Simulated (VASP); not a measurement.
## GeSe: single point with PBEsol

The system is GeSe.

```
Ge Se
1.0
    10.79000    0.00000    0.00000
     0.00000    3.82000    0.00000
     0.00000    0.00000    4.38000
Ge Se
4 4
Cartesian
  1.3056 2.8650 3.9157
  6.7006 2.8650 2.6543
  4.0894 0.9550 1.7257
  9.4844 0.9550 0.4643
  9.1931 2.8650 2.1769
  3.7981 2.8650 0.0131
  6.9919 0.9550 4.3669
  1.5969 0.9550 2.2031
```

- Program: VASP 6.6.1
- Task: single point
- Functional: PBEsol
- Potentials or basis: VASP PAW PBE potentials, release 64 (Ge_d, Se)
- Cutoff: 500 eV
- k mesh: 2 × 6 × 6
- Occupations: gaussian, width 0.02 eV
- Spin: no spin polarisation
- Dipole correction: no
- Further INCAR settings: ALGO = Normal; EDIFF = 1e-06; NBANDS = 50

| Item | Value |
| --- | --- |
| Pressure | 0.0 GPa |
| Largest force | 0.195 eV/Å |
| Band gap on the k mesh | 0.57 eV (least direct gap 0.67 eV) |

Forces in eV/Å, atoms in the order of the input:
```
Ge  -0.122  0.000 -0.020
Ge  -0.122  0.000  0.020
Ge   0.122  0.000 -0.020
Ge   0.122  0.000  0.020
Se   0.194  0.000 -0.022
Se   0.194  0.000  0.022
Se  -0.194  0.000 -0.022
Se  -0.194  0.000  0.022
```

Stress tensor (GPa, compression positive):
```
 0.74  0.00  0.00
 0.00  0.03  0.00
 0.00  0.00 -0.68
```

Levels at points of the mesh, in eV from the valence-band top:
| k point | band 38 | band 39 | band 40 | band 41 | band 42 | band 43 |
| --- | --- | --- | --- | --- | --- | --- |
| (0.00, 0.00, 0.00) | -1.12 | -0.84 | -0.10 | 0.57 | 2.56 | 2.64 |
| (0.50, 0.00, 0.00) | -1.66 | -0.41 | -0.41 | 2.26 | 2.26 | 2.46 |
| (0.00, 0.50, 0.00) | -1.50 | -1.24 | -1.24 | 1.06 | 1.06 | 1.15 |
| (0.50, 0.50, 0.00) | -1.63 | -1.63 | -1.63 | 1.42 | 1.42 | 1.42 |
| (0.00, 0.00, 0.50) | -1.05 | -0.42 | -0.42 | 1.28 | 1.28 | 2.05 |
| (0.50, 0.00, 0.50) | -0.68 | -0.51 | -0.51 | 1.33 | 1.33 | 2.00 |
| (0.00, 0.50, 0.50) | -2.30 | -1.58 | -1.58 | 2.91 | 2.91 | 3.23 |
| (0.50, 0.50, 0.50) | -1.51 | -1.51 | -1.51 | 2.48 | 2.48 | 2.48 |

Wall time 6 min on 1 thread of Oxide Virtual Turin-like Processor, with other jobs on the host, peak memory 0.33 GiB.

Caveat: the PAW data sets were made with another functional, which shifts forces and pressure a little. A k mesh can miss the band edges.
